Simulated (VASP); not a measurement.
Here is a VASP 6.6.1 calculation.

The input INCAR:

```
SYSTEM = MgSe
ALGO = Normal ; EDIFF = 1E-6
ENCUT = 600 ; GGA = PE
GGA_COMPAT = .False. ; ISIF = 2
ISMEAR = 0 ; LASPH = .True.
LCHARG = .True. ; LELF = .True.
LREAL = .False. ; LVHAR = .True.
LWAVE = .False. ; NBANDS = 11
NELM = 120 ; PREC = Accurate
SIGMA = 0.02
```

Contents of KPOINTS:

```
k-points
0
Gamma
  8 8 8
  0 0 0
```

The input POSCAR:

```
MgSe
1.0
    0.0000000000      2.8724548883      2.8724548883
    2.8724548883      0.0000000000      2.8724548883
    2.8724548883      2.8724548883      0.0000000000
Mg Se
1 1
Direct
    0.0000000000      0.0000000000      0.0000000000
    0.2500000000      0.2500000000      0.2500000000
```

Potentials or basis: VASP PAW PBE potentials, release 64 (Mg, Se).

The run is started by

```sh
$ cat potpaw_PBE.64/Mg/POTCAR potpaw_PBE.64/Se/POTCAR > POTCAR
$ mpirun -np 1 vasp_std > vasp.out
```

What does it give for the band gap on the k mesh?

3.11 eV.

What does it give for the pressure?

7.5 GPa.

Caveat: the cell stands under pressure. A k mesh can miss the band edges.

Timing: the PBE single point behind this (2 atoms in its input) needed 7.4 s of wall time on one MPI rank of AMD EPYC 9R45 (Zen 5). The host was shared with other jobs, which can slow a run.
